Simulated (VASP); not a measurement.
Si16H4CO: single point with PBE+D3(BJ)

Si16H4CO, a slab with vacuum:

```
H Si C O
1.0
     7.67918    0.00000    0.00000
     3.83959    6.65036    0.00000
     0.00000    0.00000   18.41877
H Si C O
4 16 1 1
Cartesian
  1.9198 1.1084 1.0000
  5.7594 1.1084 1.0000
  3.8396 4.4336 1.0000
  7.6792 4.4336 1.0000
  1.9198 1.1084 2.5000
  5.7594 1.1084 2.5000
  3.8396 4.4336 2.5000
  7.6792 4.4336 2.5000
  -0.0024 2.2206 3.2695
  3.8407 2.2174 3.2681
  1.9196 5.5418 3.2698
  5.7615 5.5380 3.2695
  0.0025 2.2154 5.6998
  3.8358 2.2146 5.6935
  1.9203 5.5422 5.6937
  5.7595 5.5448 5.6997
  -0.0005 -0.0003 6.3393
  3.8400 0.0009 6.3361
  1.9208 3.3251 6.3361
  5.7565 3.3235 6.3231
  6.8605 3.9240 10.0339
  6.8474 3.9165 11.1911
```

* Program: VASP 6.6.1
* Task: single point
* Functional: PBE
* Dispersion: D3(BJ)
* Potentials or basis: VASP PAW PBE potentials, release 64 (H_h, Si, C_h, O_h)
* Cutoff: 1000 eV
* k mesh: 2 × 2 × 1
* Occupations: fermi-dirac, width 0.05 eV
* Spin: no spin polarisation

```json
{
 "Largest force": "2.275 eV/Å",
 "Band gap on the k mesh": "zero (bands 39 and 40 overlap by 0.20 eV)",
 "Dispersion energy per atom": "-0.184 eV"
}
```

Forces in eV/Å, atoms in the order of the input:
```
H   -0.009 -0.005 -0.076
H    0.006  0.003 -0.082
H    0.006  0.004 -0.082
H   -0.002 -0.001 -0.086
Si   0.002  0.000  0.383
Si  -0.009 -0.007  0.331
Si  -0.009 -0.005  0.330
Si   0.025  0.015  0.311
Si   0.008 -0.014  0.274
Si  -0.007 -0.004  0.256
Si   0.008  0.005  0.262
Si  -0.010  0.015  0.274
Si   0.007 -0.007 -0.406
Si  -0.019 -0.012 -0.442
Si   0.001  0.001 -0.427
Si  -0.005  0.011 -0.406
Si  -0.012 -0.007 -0.039
Si   0.013 -0.024 -0.055
Si  -0.014  0.022 -0.055
Si   0.001  0.000 -0.157
C    0.009  0.004  2.165
O    0.009  0.005 -2.275
```

Levels at points of the mesh, in eV from the Fermi level:
```tsv
k point	band 36	band 37	band 38	band 39	band 40	band 41	band 42	band 43
(0.00, 0.00, 0.00)	-0.49	-0.49	-0.26	-0.25	-0.24	0.17	0.99	1.00
(0.50, 0.00, 0.00)	-1.28	-1.27	-0.06	-0.04	0.09	0.13	1.63	1.65
(0.50, 0.50, 0.00)	-1.28	-1.27	-0.05	-0.04	0.08	0.13	1.65	1.65
(0.00, 0.50, 0.00)	-1.28	-1.27	-0.06	-0.04	0.09	0.13	1.63	1.65
```

It took 35 min on 1 thread of Intel(R) Xeon(R) Platinum 8488C (Sapphire Rapids), on a shared host, peak memory 2.2 GiB.

Caveat: the k points lie up to 0.47 Å⁻¹ apart; there is no dipole correction, which matters where the two faces differ.
